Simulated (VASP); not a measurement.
A run of VASP 6.6.1 is set up as follows.

INCAR

```
SYSTEM = Mg
  PREC = Accurate
  ENCUT = 520
  EDIFF = 1E-8
  ISMEAR = -1
  SIGMA = 0.05
  LREAL = .False.
  LASPH = .True.
  NELM = 80
  ALGO = Normal
  ISIF = 2
  LWAVE = .False.
  LCHARG = .False.
  GGA = PE
  LEFG = .True.
  NBANDS = 7
```

The input KPOINTS:

```
regular mesh
0
Gamma
  13 13 13
  0 0 0
```

The input POSCAR:

```
Mg
1.0
   -1.8154403820      1.8154403820      1.8154403820
    1.8154403820     -1.8154403820      1.8154403820
    1.8154403820      1.8154403820     -1.8154403820
Mg
1
Direct
    0.0000000000      0.0000000000      0.0000000000
```

Potentials or basis: VASP PAW PBE potentials, release 64 (Mg).

Command:

```bash
$ cat potpaw_PBE.64/Mg/POTCAR > POTCAR
$ mpirun -np 1 vasp_std > vasp.out
```

Question: Estimate the pressure.

Answer: -1.4 GPa.

Question: Estimate the band gap on the k mesh.

Answer: Zero (band 1 reaches 4.90 eV, above the bottom of band 2 at 1.61 eV).

Caveat: without QUAD_EFG the Cq values of the log hold for a quadrupole moment of 1 mb, not for the nuclei.

Time and hardware: the VASP run behind this took 17 s of wall time on one MPI rank of Intel Xeon 8259CL. The host was shared with other jobs.
